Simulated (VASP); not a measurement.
**Tc12H (a cell with a defect): single point with PBE+D3(BJ)**

Tc12H (a cell with a defect):

```
Tc H
1.0
     5.48000    0.00000    0.00000
    -4.11000    7.11873    0.00000
     0.00000    0.00000    4.39496
Tc H
12 1
Direct
  0.98721 0.02057 0.00567
  0.17769 0.22087 0.45752
  0.04858 0.34828 0.98200
  0.14381 0.57689 0.49791
  0.98238 0.66444 0.04387
  0.14124 0.87240 0.47639
  0.49407 0.97844 0.98580
  0.70678 0.21872 0.46123
  0.53892 0.31319 0.02476
  0.61446 0.53689 0.51652
  0.50637 0.68674 0.05067
  0.65218 0.89291 0.49807
  0.37479 0.11548 0.76399
```

| Quantity | Value |
| --- | --- |
| Program | VASP 6.6.1 |
| Task | single point |
| Functional | PBE |
| Dispersion | D3(BJ) |
| Potentials or basis | VASP PAW PBE potentials, release 64 (Tc_pv, H) |
| Cutoff | 520 eV |
| k mesh | 4 × 3 × 4 |
| Occupations | fermi-dirac, width 0.15 eV |
| Spin | no spin polarisation |

```yaml
Pressure: 7.9 GPa
Largest_force: 2.942 eV/Å
Band_gap_on_the_k_mesh: zero (an odd number of electrons rules out a gap without spin polarisation)
Dispersion_energy_per_atom: -0.605 eV
```

Forces on the atoms (eV/Å):
```
Tc   1.861 -1.737 -0.926
Tc   0.345  0.060  1.805
Tc  -0.750  0.724 -0.421
Tc   1.912 -1.924  1.036
Tc  -0.593 -0.232 -2.630
Tc  -0.648  2.172  1.016
Tc  -1.630  1.043  0.609
Tc  -1.106  0.614  1.626
Tc  -1.361  1.835 -1.152
Tc   0.723  0.526  0.918
Tc   0.947 -2.299 -1.573
Tc   0.859 -0.593  0.386
H   -0.559 -0.189 -0.695
```

Stress tensor (GPa, compression positive):
```
 4.45 -5.33  3.69
-5.33 10.99  2.20
 3.69  2.20  8.15
```

Levels at points of the mesh, in eV from the Fermi level:
```
           k point  band 76  band 77  band 78  band 79  band 80  band 81
(0.00, 0.00, 0.00)    -0.58    -0.41    -0.29    -0.24    -0.01     0.77
(0.50, 0.00, 0.00)    -0.51    -0.43    -0.20    -0.12     0.00     0.19
(0.00, 0.00, 0.50)    -0.20    -0.14     0.12     0.16     0.45     0.56
(0.50, 0.00, 0.50)    -0.59    -0.51    -0.41    -0.21    -0.05     0.09
```

Wall time 11 min on 1 thread of Intel Xeon 8481C, with other jobs on the host, peak memory 0.46 GiB.
